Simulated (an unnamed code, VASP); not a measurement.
Two plane-wave programs on Ti6Ge

```
Ti Ge
1.0
     4.69032   -2.50568    0.00053
     4.69032    2.50568    0.00053
    -0.66287    0.00000    5.04544
Ti Ge
6 1
Cartesian
  4.9467 0.3975 1.3497
  7.1442 -1.1370 0.3877
  1.5736 -1.1370 4.6588
  3.7711 0.3975 3.6968
  1.1086 0.5396 2.6604
  7.6091 0.5396 2.3861
  4.6903 -2.1019 0.0005
```

Change from the starting cell: the structure that the rattled cell fell into.

Alike in both runs: functional PBE; k mesh 8 × 8 × 6; occupations gaussian, width 0.1 eV; no spin polarisation.

The unnamed code relaxed the structure, and its values are those at the end. VASP's run is a single point on that final structure, the one shown.

|  | VASP | unnamed code |
| --- | --- | --- |
| version | VASP 6.6.1 | unnamed code |
| potentials or method | VASP PAW PBE potentials, release 64 (Ti_sv, Ge_d) | scalar-relativistic, plane waves, PAW |
| plane-wave cutoff (eV) | 620 | 420 |
| valence electrons in the cell | 86 | 86 |

```tsv
	VASP	unnamed code	unnamed code less VASP
gap on the k mesh at the Fermi level (eV)	none	none	-
pressure (GPa)	-0.2	0.0	+0.16
```

A gap of «none» marks a metal or a gap that the smearing closes.

Cost of the runs:

- unnamed code: 278 s of wall time on 1 thread of an Intel Xeon at 2.7 GHz, started by `dft run input.yaml --threads 1 --pin off --max-ram 2560MiB --backend cpu --events-out ev --progress --plain --runs-dir out`.

Each run was timed once on a host shared with other jobs, which can slow it. The unnamed code's time covers its whole relaxation, of 4 steps. The unnamed code was a development build. These times show the scale of the cost.
